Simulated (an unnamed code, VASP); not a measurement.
# One calculation of Se, two programs

```
Se
1.0
     3.64658    0.00000    0.00000
    -1.82329    3.15803    0.00000
     0.00000    0.00000    3.77429
Se
2
Direct
  0.33333 0.66667 0.25000
  0.66667 0.33333 0.75000
```

Change from the starting cell: volume scaled by 0.97, PAW files.

Alike in both runs: task electric field gradients; functional PBE; k mesh 19 × 19 × 10; occupations fermi-dirac, width 0.03 eV; no spin polarisation.

|  | VASP | unnamed code |
| --- | --- | --- |
| version | VASP 6.6.1 | unnamed code |
| potentials or method | VASP PAW PBE potentials, release 64 (Se) | PAW with the unnamed code's default frozen-core files, scalar-relativistic |
| plane-wave cutoff (eV) | 520 | 420 |
| valence electrons in the cell | 12 | 32 |

VASP gave:

| Property | Result |
| --- | --- |
| pressure (GPa) | 2.2 |
| traceless stress, the component that is largest in VASP (GPa) | 0.81 |
| size of Vzz on the site where it differs most (V/Å²) | 124.9 |

Problem. Which values does the unnamed code return?

Solution. Pressure (GPa): 2.2; traceless stress, the component that is largest in VASP (GPa): 0.79; size of Vzz on the site where it differs most (V/Å²): 128.5.

VASP's potentials hold 12 valence electrons a cell and the unnamed code's 32, so a difference there can come from the potentials and not from the codes.

Cost of the runs:

- unnamed code: 12 s of wall time on 1 thread of an Intel Xeon Platinum 8259CL (Skylake/Cascade Lake), started by `dft run input.yaml --threads 1 --pin off --max-ram 2048MiB --backend cpu --events-out ev --progress --plain --runs-dir out`.

Each time is that of a single run on a host shared with other jobs, which can slow it. A time includes anything else that the run computed. The unnamed code was a development build. These times show the scale of the cost.
